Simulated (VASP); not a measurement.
Here is a VASP 6.6.1 calculation.

Contents of INCAR:

```
SYSTEM = SmO2
PREC     = Accurate       ! precision mode
ENCUT    = 600            ! plane-wave cutoff, eV
EDIFF    = 1E-7           ! SCF threshold, eV
ISMEAR   = 0              ! smearing method
SIGMA    = 0.1            ! smearing width, eV
LREAL    = .False.        ! projectors in reciprocal space
LASPH    = .True.         ! aspherical terms in the spheres
NELM     = 200            ! most SCF steps
ALGO     = Normal         ! electronic algorithm
ISIF     = 3              ! what is computed and relaxed
LWAVE    = .False.        ! write WAVECAR
LCHARG   = .False.        ! write CHGCAR
GGA      = PE             ! functional
IBRION   = 2              ! ionic algorithm
NSW      = 100            ! ionic steps
EDIFFG   = -0.01          ! ionic threshold
GGA_COMPAT= .False.      
NELMIN   = 4            
LMAXMIX  = 6              ! l up to which the mixer works
```

The input KPOINTS:

```
regular mesh
0
Gamma
  12 12 16
  0 0 0
```

File POSCAR:

```
SmO2
1.0
    3.7318485101      0.0000000000      0.0000000000
   -1.8659242550      3.2318756128      0.0000000000
    0.0000000000      0.0000000000      3.0583497365
Sm O
1 2
Direct
    0.0000000000      0.0000000000      0.0000000000
    0.6666666667      0.3333333333      0.5000000000
    0.3333333333      0.6666666667      0.5000000000
```

Potentials or basis: VASP PAW PBE potentials, release 64 (Sm_3, O), 4f in core.

Run with:

```bash
$ cat potpaw_PBE.64/Sm_3/POTCAR potpaw_PBE.64/O/POTCAR > POTCAR
$ mpirun -np 1 vasp_std > vasp.out
```

Q: Estimate the band gap on the k mesh.

A: Zero (an odd number of electrons rules out a gap without spin polarisation).

Stress tensor (GPa, compression positive):
```
-0.03  0.00  0.00
 0.00 -0.03  0.00
 0.00  0.00  0.05
```

Caveat: the relaxation stopped at its first step, so nothing moved; spin-orbit coupling is left out, which moves the levels of the heavy elements; the 4f electrons are frozen in the core, so they carry no moment and show no levels; an odd number of electrons without spin polarisation forces a metal; a magnetic or distorted state may lie lower; the run has no spin polarisation. Spin polarisation is off, so any magnetic state and its effect on volume and gap are missing.

Cost: the PBE cell relaxation behind this (3 atoms in its input) needed 43 s of wall time on one MPI rank of Intel Xeon 6975P-C (Granite Rapids). The host was shared with other jobs.
